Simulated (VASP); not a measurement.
The system is WSe2.

```
W Se
1.0
     3.37741    0.00000    0.00000
    -1.68871    2.92492    0.00000
     0.00000    0.00000   13.17661
W Se
2 4
Direct
  0.66667 0.33333 0.25000
  0.33333 0.66667 0.75000
  0.33333 0.66667 0.37856
  0.66667 0.33333 0.87856
  0.33333 0.66667 0.12144
  0.66667 0.33333 0.62144
```

This cell differs from its parent crystal: equal strain along all axes, cell held: +3.0 %.

* Program: VASP 6.6.1
* Task: relaxation of the atoms
* Functional: PBE
* Dispersion: D3(BJ)
* Potentials or basis: VASP PAW PBE potentials, release 64 (W_sv, Se)
* Cutoff: 520 eV
* k mesh: 12 × 12 × 2
* Occupations: gaussian, width 0.02 eV
* Spin: no spin polarisation

At the start: pressure -7.5 GPa; volume 21.69 Å³/atom.

Task: How do energy, volume and symmetry change on relaxing?

Result: Over 3 steps the energy falls by 7.9 meV/atom at a fixed cell; space group P6_3/mmc (No. 194, to 0.1 Å) before and after.

Step by step:
| step | energy change (eV) | largest force (eV/Å) | pressure (GPa) |
| --- | --- | --- | --- |
| 1 | 0.0000 | 0.6184 | -7.49 |
| 2 | -0.0453 | 0.1330 | -5.31 |
| 3 | -0.0474 | 0.0010 | -4.72 |

Final structure:
```
CELL_PARAMETERS angstrom
3.37741 0.00000 0.00000
-1.68871 2.92492 0.00000
0.00000 0.00000 13.17661
ATOMIC_POSITIONS crystal
W 0.66667 0.33333 0.25000
W 0.33333 0.66667 0.75000
Se 0.33333 0.66667 0.37571
Se 0.66667 0.33333 0.87571
Se 0.33333 0.66667 0.12429
Se 0.66667 0.33333 0.62429
```

Caveat: the cell differs from its parent crystal (equal strain along all axes, cell held: +3.0 %).

Cost: the PBE+D3(BJ) relaxation behind this (6 atoms in its input) needed 2.2 min of wall time on 4 MPI ranks of virtual AMD Turin. Launch command: `mpirun -np 4 vasp_std > vasp.out`. The host was shared with other jobs.
